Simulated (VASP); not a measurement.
Wanted: the native input for a VASP 6.6.1 run.

- Task: single point
- Functional: PBE
- Potentials or basis: VASP PAW PBE potentials, release 64 (Se, V_sv, Mn_pv)
- Cutoff: 520 eV
- k mesh: 7 × 4 × 7
- Occupations: fermi-dirac, width 0.1 eV
- Spin: no spin polarisation
- Dipole correction: no
- Further INCAR settings: ALGO = Normal; EDIFF = 1e-06; NBANDS = 40

The structure of Mn2VSe4 lies in POSCAR:

```
Mn2VSe4
1.0
    0.0000000000      3.3265470000      0.0000000000
    6.1154600000      0.0000000000      0.0000000000
   -2.7532110000      1.6632740000     -5.9905400000
Se V Mn
4 1 2
Direct
    0.3675000000      0.9726000000      0.2650000000
    0.6325000000      0.0274000000      0.7350000000
    0.8938000000      0.4493000000      0.2124000000
    0.1062000000      0.5507000000      0.7876000000
    0.0000000000      0.0000000000      0.0000000000
    0.2561000000      0.6904000000      0.4878000000
    0.7439000000      0.3096000000      0.5122000000
```

One way to write it, as run:

INCAR

```
ALGO = Normal
EDIFF = 1E-6
ENCUT = 520
GGA = PE
ISIF = 2
ISMEAR = -1
LASPH = True
LCHARG = False
LREAL = False
LWAVE = False
NBANDS = 40
NELM = 60
PREC = Accurate
SIGMA = 0.1
```

KPOINTS

```
k-points
0
Gamma
  7 4 7
```

Potentials or basis: VASP PAW PBE potentials, release 64 (Se, V_sv, Mn_pv).

Run with:

```console
$ cat potpaw_PBE.64/Se/POTCAR potpaw_PBE.64/V_sv/POTCAR potpaw_PBE.64/Mn_pv/POTCAR > POTCAR
$ mpirun -np 1 vasp_std > vasp.out
```

Results of the run:

The pressure is -5.4 GPa. The largest force is 1.336 eV/Å and the band gap on the k mesh is zero (an odd number of electrons rules out a gap without spin polarisation).

Caveat: the cell stands under tension; the run has no spin polarisation; semilocal functionals often make such compounds metallic where correlation or magnetic order opens a gap, which also shifts bond lengths; forces of over 1 eV/Å act on the atoms, so gaps and moduli don't describe the material at rest.

Run time: 3.4 min on 1 thread of AMD EPYC 9R45 96-Core Processor (Zen 5), with other jobs on the host, peak memory 0.4 GiB.
